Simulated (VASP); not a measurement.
# KCaCl3 in VASP: notebook

The runs below take KCaCl3 through single point, with LDA.

Everything below comes from runs of VASP 6.6.1. Logs are shortened: lines on timing, memory, paths and dates and some standing lists are left out, and cuts for length are marked.

## (1) The cell of the first run

Symmetry: P4/mmm, No. 123, tetragonal system. The conventional cell has a = 4.962 Å, b = 4.962 Å, c = 5.178 Å, α = 90.00°, β = 90.00°, γ = 90.00°. Within 4.6 Å of K (site symmetry 4/mmm) lie 12 Cl at 3.51 to 3.59 Å and 8 Ca at 4.36 Å. Ca (site symmetry 4/mmm) has 6 Cl at 2.48 to 2.59 Å within 3.3 Å. Within 3.3 Å of Cl (site symmetry mmm) lie 2 Ca at 2.48 Å. Within 3.6 Å of Cl (site symmetry 4/mmm) lie 2 Ca at 2.59 Å and 4 K at 3.51 Å and 8 Cl at 3.59 Å.

## (2) Single point, LDA (strain -0.080 along x and y, -0.040 along z)

File INCAR:

```
ALGO = Normal
EDIFF = 1E-6
ENCUT = 520
ISIF = 2
ISMEAR = 0
LASPH = T
LCHARG = F
LREAL = F
LWAVE = F
NBANDS = 28
NELM = 100
PREC = Accurate
SIGMA = 0.05
```

File KPOINTS:

```
k-points
0
Gamma
  4 4 4
```

File POSCAR:

```
KCaCl3
1.0
    4.9620411600      0.0000000000      0.0000000000
    0.0000000000      4.9620411600      0.0000000000
    0.0000000000      0.0000000000      5.1777820800
K Ca Cl
1 1 3
Direct
    0.0000000000      0.0000000000      0.0000000000
    0.5000000000      0.5000000000      0.5000000000
    0.0000000000      0.5000000000      0.5000000000
    0.5000000000      0.0000000000      0.5000000000
    0.5000000000      0.5000000000      0.0000000000
```

Potentials or basis: VASP PAW LDA potentials, release 64 (K_sv, Ca_sv, Cl).

Run with:

```sh
$ cat potpaw_LDA.64/K_sv/POTCAR potpaw_LDA.64/Ca_sv/POTCAR potpaw_LDA.64/Cl/POTCAR > POTCAR
$ mpirun -np 1 vasp_std > vasp.out
```

OUTCAR:

```text
EDIFF = 1E-6
   ENCUT = 520
   ISIF = 2
   ISMEAR = 0
   LASPH = T
   LREAL = F
   NELM = 100
   PREC = Accurate

 ion  position               nearest neighbor table
   1  0.000  0.000  0.000-
   2  0.500  0.500  0.500-   3 2.48   4 2.48   4 2.48   3 2.48   5 2.59   5 2.59
   3  0.000  0.500  0.500-   2 2.48   2 2.48
   4  0.500  0.000  0.500-   2 2.48   2 2.48
   5  0.500  0.500  0.000-   2 2.59   2 2.59

  LATTYP: Found a simple tetragonal cell.
 ALAT       =     4.9620411600
 C/A-ratio  =     1.0434782609

  Lattice vectors:

 A1 = (   4.9620411600,   0.0000000000,   0.0000000000)
 A2 = (   0.0000000000,   4.9620411600,   0.0000000000)
 A3 = (   0.0000000000,   0.0000000000,   5.1777820800)

Analysis of symmetry for initial positions (statically):
=====================================================================
 Subroutine PRICEL returns:
 Original cell was already a primitive cell.

 Routine SETGRP: Setting up the symmetry group for a
 simple tetragonal supercell.

 Subroutine GETGRP returns: Found 16 space group operations
 (whereof 16 operations were pure point group operations)
 out of a pool of 16 trial point group operations.

The static configuration has the point symmetry D_4h.

Analysis of symmetry for dynamics (positions and initial velocities):
=====================================================================
 Subroutine PRICEL returns:
 Original cell was already a primitive cell.

 Routine SETGRP: Setting up the symmetry group for a
 simple tetragonal supercell.

 Subroutine GETGRP returns: Found 16 space group operations
 (whereof 16 operations were pure point group operations)
 out of a pool of 16 trial point group operations.

The dynamic configuration has the point symmetry D_4h.

 Subroutine INISYM returns: Found 16 space group operations
 (whereof 16 operations are pure point group operations),
 and found     1 'primitive' translations

----------------------------------------------------------------------------------------

                                     Primitive cell

  volume of cell :     127.4866

  direct lattice vectors                    reciprocal lattice vectors
     4.962041160  0.000000000  0.000000000     0.201529969  0.000000000  0.000000000
     0.000000000  4.962041160  0.000000000     0.000000000  0.201529969  0.000000000
     0.000000000  0.000000000  5.177782080     0.000000000  0.000000000  0.193132887

  length of vectors
     4.962041160  4.962041160  5.177782080     0.201529969  0.201529969  0.193132887

  position of ions in fractional coordinates (direct lattice)
     0.000000000  0.000000000  0.000000000
     0.500000000  0.500000000  0.500000000
     0.000000000  0.500000000  0.500000000
     0.500000000  0.000000000  0.500000000
     0.500000000  0.500000000  0.000000000

  ion indices of the primitive-cell ions
   primitive index   ion index
                 1           1
                 2           2
                 3           3
                 4           4
                 5           5

----------------------------------------------------------------------------------------

 KPOINTS: k-points

Automatic generation of k-mesh.
 Grid dimensions read from file:
 generate k-points for:    4    4    4

 Generating k-lattice:

  Cartesian coordinates                     Fractional coordinates (reciprocal lattice)
     0.050382492  0.000000000  0.000000000     0.250000000  0.000000000  0.000000000
     0.000000000  0.050382492  0.000000000     0.000000000  0.250000000  0.000000000
     0.000000000  0.000000000  0.048283222     0.000000000  0.000000000  0.250000000

  Length of vectors
     0.050382492  0.050382492  0.048283222

  Shift w.r.t. Gamma in fractional coordinates (k-lattice)
     0.000000000  0.000000000  0.000000000

 Subroutine IBZKPT returns following result:
 ===========================================

 Found     18 irreducible k-points:

 Following reciprocal coordinates:
            Coordinates               Weight
  0.000000  0.000000  0.000000      1.000000
  0.250000  0.000000  0.000000      4.000000
  0.500000  0.000000  0.000000      2.000000
  0.250000  0.250000  0.000000      4.000000
  0.500000  0.250000  0.000000      4.000000
  0.500000  0.500000  0.000000      1.000000
[... 10 lines left out ...]
  0.500000  0.250000  0.500000      4.000000
  0.500000  0.500000  0.500000      1.000000
   k-points           NKPTS =     18   k-points in BZ     NKDIM =     18   number of bands    NBANDS=     28
   number of dos      NEDOS =    301   number of ions     NIONS =      5
   total plane-waves  NPLWV =  64000
   dimension x,y,z NGX =    40 NGY =   40 NGZ =   40
   dimension x,y,z NGXF=    80 NGYF=   80 NGZF=   80
   ions per type =               1   1   3
   NGX,Y,Z   is equivalent  to a cutoff of  13.40, 13.40, 12.84 a.u.
   NGXF,Y,Z  is equivalent  to a cutoff of  26.80, 26.80, 25.69 a.u.
 SYSTEM =  unknown system
   PREC   = accura    normal or accurate (medium, high low for compatibility)
   ISTART =      0    job   : 0-new  1-cont  2-samecut
   ICHARG =      2    charge: 1-file 2-atom 10-const
   ISPIN  =      1    spin polarized calculation?
   LNONCOLLINEAR =      F non collinear calculations
   LSORBIT =      F    spin-orbit coupling
   LASPH  =      T    aspherical Exc in radial PAW
   ENCUT  =  520.0 eV  38.22 Ry    6.18 a.u.   9.23  9.23  9.63*2*pi/ulx,y,z
   NELM   =    100;   NELMIN=  2; NELMDL= -5     # of ELM steps
   EDIFF  = 0.1E-05   stopping-criterion for ELM
   LREAL  =      F    real-space projection
   EDIFFG = 0.1E-04   stopping-criterion for IOM
   NSW    =      0    number of steps for IOM
   IBRION =     -1    ionic relax: 0-MD 1-quasi-New 2-CG
   NFREE  =      0    steps in history (QN), initial steepest desc. (CG)
   ISIF   =      2    stress and relaxation
   ISYM   =      2    0-nonsym 1-usesym 2-fastsym
   POTIM  = 0.5000    time-step for ionic-motion
   TEBEG  =    0.0;   TEEND  =   0.0 temperature during run
   PSTRESS=    0.0 pullay stress
   NELECT =      40.0000    total number of electrons
   NUPDOWN=      -1.0000    fix difference up-down
   EMIN   =  10.00;   EMAX   =-10.00  energy-range for DOS
   EFERMI =   0.00;   METHOD = LEGACY
   ISMEAR =     0;   SIGMA  =   0.05  broadening in eV -4-tet -1-fermi 0-gaus
   EFERMI_NEDOS =   21; number of points for ismear=-14 and -15
   IALGO  =     38    algorithm
   IMIX   =      4    mixing-type and parameters
     AMIX     =   0.40;   BMIX     =  1.00
     AMIX_MAG =   1.60;   BMIX_MAG =  1.00
  volume/ion in A,a.u.               =      25.50       172.06
  Fermi-wavevector in a.u.,A,eV,Ry     =   1.112432  2.102191 16.837266  1.237504
  Thomas-Fermi vector in A             =   2.249006
   LORBIT       =      0    0 simple, 1 ext, 2 COOP (PROOUT), +10 PAW based schemes
   GGA     = CA    functional components
   LHFCALC =     F    Hartree Fock is set to
   AEXX    =    0.0000 exact exchange contribution
   IVDW    =     0    specifies the selected vdW correction
   LEPSILON=     F    determine dielectric tensor
   LRPA    =     F    only Hartree local field effects (RPA)
 non-spin polarized calculation
 Gauss-broadening in eV      SIGMA  =   0.05
  energy-cutoff  :      520.00
  volume of cell :      127.49
 maximum number of plane-waves:      3470
 NGX is ok and might be reduce to    40

 number of electron      39.9999997 magnetization

 Free energy of the ion-electron system (eV)
  ---------------------------------------------------
  ext. energy  EPLUGINS =         0.00000000
  ---------------------------------------------------
  free energy    TOTEN  =       -21.02566635 eV

  energy without entropy =      -21.02566635  energy(sigma->0) =      -21.02566635

 E-fermi :   0.2238     XC(G=0):  -8.9573

 val. band max:       -0.0793767254   @ k =   0.5000   0.5000   0.5000
 cond. band min:       4.6337411999   @ k =   0.0000   0.0000   0.0000
 fundamental gap:      4.7131179254
 Fermi energy:         0.2237944625

 k-point     1 :       0.0000    0.0000    0.0000
  band No.  band energies     occupation
      1     -36.9533      2.00000
      2     -27.8266      2.00000
      3     -18.4951      2.00000
      4     -18.4951      2.00000
      5     -18.4228      2.00000
      6     -13.4407      2.00000
[... 20 lines left out ...]
     27       7.3609      0.00000
     28       7.5168      0.00000

 k-point     2 :       0.2500    0.0000    0.0000
  band No.  band energies     occupation
      1     -36.9527      2.00000
      2     -27.8262      2.00000
      3     -18.5740      2.00000
      4     -18.4941      2.00000
      5     -18.4218      2.00000
      6     -13.3306      2.00000
[... 20 lines left out ...]
     27       7.4019      0.00000
     28       7.9625      0.00000

 k-point     3 :       0.5000    0.0000    0.0000
  band No.  band energies     occupation
      1     -36.9521      2.00000
      2     -27.8258      2.00000
      3     -18.6487      2.00000
      4     -18.4932      2.00000
      5     -18.4208      2.00000
      6     -13.2738      2.00000
[... 20 lines left out ...]
     27       8.0316      0.00000
     28       8.1517      0.00000

 k-point     4 :       0.2500    0.2500    0.0000
  band No.  band energies     occupation
      1     -36.9521      2.00000
      2     -27.8258      2.00000
      3     -18.5736      2.00000
      4     -18.5723      2.00000
      5     -18.4208      2.00000
      6     -13.1774      2.00000
[... 392 lines left out ...]
     27       8.6129      0.00000
     28       8.6469      0.00000

 k-point    17 :       0.5000    0.2500    0.5000
  band No.  band energies     occupation
      1     -36.9510      2.00000
      2     -27.8250      2.00000
      3     -18.6463      2.00000
      4     -18.5706      2.00000
      5     -18.5111      2.00000
      6     -12.8508      2.00000
[... 20 lines left out ...]
     27       8.2494      0.00000
     28       9.1421      0.00000

 k-point    18 :       0.5000    0.5000    0.5000
  band No.  band energies     occupation
      1     -36.9504      2.00000
      2     -27.8247      2.00000
      3     -18.6449      2.00000
      4     -18.6449      2.00000
      5     -18.5098      2.00000
      6     -12.6396      2.00000
[... 20 lines left out ...]
     27       8.2059      0.00000
     28       9.4528      0.00000

------------------------ aborting loop because EDIFF is reached ----------------------------------------

  FORCE on cell =-STRESS in cart. coord.  units (eV):
  Direction    XX          YY          ZZ          XY          YZ          ZX
  --------------------------------------------------------------------------------------
  -------------------------------------------------------------------------------------
  Total        4.4730162      4.4730162      1.2835259      0.0000000      0.0000000      0.0000000
  in kB       56.2142685     56.2142685     16.1306072      0.0000000      0.0000000      0.0000000
  external PRESSURE =      42.8530480 kB  Pullay stress =       0.0000000 kB

 VOLUME and BASIS-vectors are now :
 -----------------------------------------------------------------------------
  energy-cutoff  :      520.00
  volume of cell :      127.49
      direct lattice vectors                 reciprocal lattice vectors
     4.962041160  0.000000000  0.000000000     0.201529969  0.000000000  0.000000000
     0.000000000  4.962041160  0.000000000     0.000000000  0.201529969  0.000000000
     0.000000000  0.000000000  5.177782080     0.000000000  0.000000000  0.193132887

 POSITION                                       TOTAL-FORCE (eV/Angst)
 -----------------------------------------------------------------------------------
      0.00000      0.00000      0.00000         0.000000      0.000000      0.000000
      2.48102      2.48102      2.58889         0.000000      0.000000      0.000000
      0.00000      2.48102      2.58889         0.000000      0.000000      0.000000
      2.48102      0.00000      2.58889         0.000000      0.000000      0.000000
      2.48102      2.48102      0.00000         0.000000      0.000000      0.000000
 -----------------------------------------------------------------------------------
    total drift:                                0.000000      0.000000     -0.000000

  FREE ENERGIE OF THE ION-ELECTRON SYSTEM (eV)
  ---------------------------------------------------
  free  energy   TOTEN  =       -21.0256663532 eV

  energy  without entropy=      -21.0256663532  energy(sigma->0) =      -21.02566635
```

Wall time 32 s (1 thread of Intel Xeon 8481C, shared host); peak memory 0.23 GiB.

What came out:

* Free energy: -21.0257 eV
* Pressure: 4.3 GPa
* Band gap on the k mesh: 4.71 eV (least direct gap 5.00 eV)

Caveat: the cell differs from its parent crystal (strain -0.080 along x and y, -0.040 along z); the cell stands under pressure.

## (3) Single point, LDA (strain -0.080 along x and y, -0.080 along z)

File INCAR:

```
SYSTEM = KCaCl3
PREC     = Accurate       ! precision mode
ENCUT    = 520            ! plane-wave cutoff, eV
EDIFF    = 1E-7           ! SCF threshold, eV
ISMEAR   = 0              ! smearing method
SIGMA    = 0.05           ! smearing width, eV
LREAL    = .False.        ! projectors in reciprocal space
LASPH    = .True.         ! aspherical terms in the spheres
NELM     = 60             ! most SCF steps
ALGO     = Normal         ! electronic algorithm
ISIF     = 2              ! what is computed and relaxed
LWAVE    = .False.        ! write WAVECAR
LCHARG   = .False.        ! write CHGCAR
GGA      = CA             ! functional
NBANDS   = 28             ! bands
```

File KPOINTS:

```
regular mesh
0
Gamma
  4 4 4
  0 0 0
```

Changes to POSCAR since step 2:

```diff
@@ -4,3 +4,3 @@
     0.0000000000      4.9620411600      0.0000000000
-    0.0000000000      0.0000000000      5.1777820800
+    0.0000000000      0.0000000000      4.9620411600
 K Ca Cl
```

Potentials or basis: VASP PAW LDA potentials, release 64 (K_sv, Ca_sv, Cl).

Run with:

```sh
$ cat potpaw_LDA.64/K_sv/POTCAR potpaw_LDA.64/Ca_sv/POTCAR potpaw_LDA.64/Cl/POTCAR > POTCAR
$ mpirun -np 1 vasp_std > vasp.out
```

It took 34 s on 1 thread of Intel Xeon 8481C, shared host; peak memory 0.21 GiB.

Results (log left out):

```
Free energy            : -20.8962 eV
Pressure               : 6.4 GPa
Band gap on the k mesh : 4.88 eV (least direct gap 5.10 eV)
```

Levels at points of the mesh, in eV from the valence-band top:
| k point | band 17 | band 18 | band 19 | band 20 | band 21 | band 22 | band 23 | band 24 |
| --- | --- | --- | --- | --- | --- | --- | --- | --- |
| (0.00, 0.00, 0.00) | -0.81 | -0.22 | -0.22 | -0.22 | 4.88 | 5.24 | 5.24 | 5.24 |
| (0.50, 0.00, 0.00) | -1.35 | -1.08 | -0.41 | -0.41 | 5.52 | 7.03 | 7.09 | 7.09 |
| (0.50, 0.50, 0.00) | -1.26 | -1.26 | -1.12 | -0.02 | 7.20 | 7.20 | 7.83 | 8.04 |
| (0.50, 0.50, 0.50) | -1.87 | 0.00 | 0.00 | 0.00 | 6.16 | 7.42 | 7.42 | 7.42 |

Caveat: the cell differs from its parent crystal (strain -0.080 along x and y, -0.080 along z); the cell stands under pressure.
